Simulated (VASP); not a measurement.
A run of VASP 6.6.1:

INCAR

```
PREC = Accurate
ENCUT = 500
EDIFF = 1E-6
ISMEAR = 0
SIGMA = 0.03
LREAL = False
LASPH = True
NELM = 120
ALGO = Normal
ISIF = 2
LWAVE = False
LCHARG = False
GGA = RP
NBANDS = 31
GGA_COMPAT = False
```

KPOINTS

```
Automatic mesh
0
Gamma
  6 6 6
```

POSCAR

```
Si7Ge
1.0
    5.7238582887      0.2332831899      0.1637164121
    0.2332831899      5.7235105011     -0.0836445788
    0.1637164121     -0.0836445788      5.6445532123
Si Ge
7 1
Direct
    0.2404387673      0.2403488783      0.2444290271
   -0.0033995811      0.4966805973      0.4933429342
    0.4924328240      0.5007831619      0.0033196730
    0.5058476353     -0.0065062172      0.5172039494
    0.7443124450      0.2545438433      0.7561169442
    0.7512197248      0.7572960311      0.2564090647
    0.2574170555      0.7486607119      0.7368277384
    0.0117311293      0.0081929934     -0.0076493310
```

Potentials or basis: VASP PAW PBE potentials, release 64 (Si, Ge_d).

The run is started by

```bash
$ cat potpaw_PBE.64/Si/POTCAR potpaw_PBE.64/Ge_d/POTCAR > POTCAR
$ mpirun -np 1 vasp_std > vasp.out
```

Hardware: 1 thread of Intel(R) Xeon(R) Platinum 8259CL CPU @ 2.50GHz (Skylake/Cascade Lake) (shared host).

Estimate the wall time of this run.

It took 11 min on 1 thread of Intel(R) Xeon(R) Platinum 8259CL CPU @ 2.50GHz (Skylake/Cascade Lake), on a shared host, peak memory 0.59 GiB. Counts: scf iterations 15, k points 112.
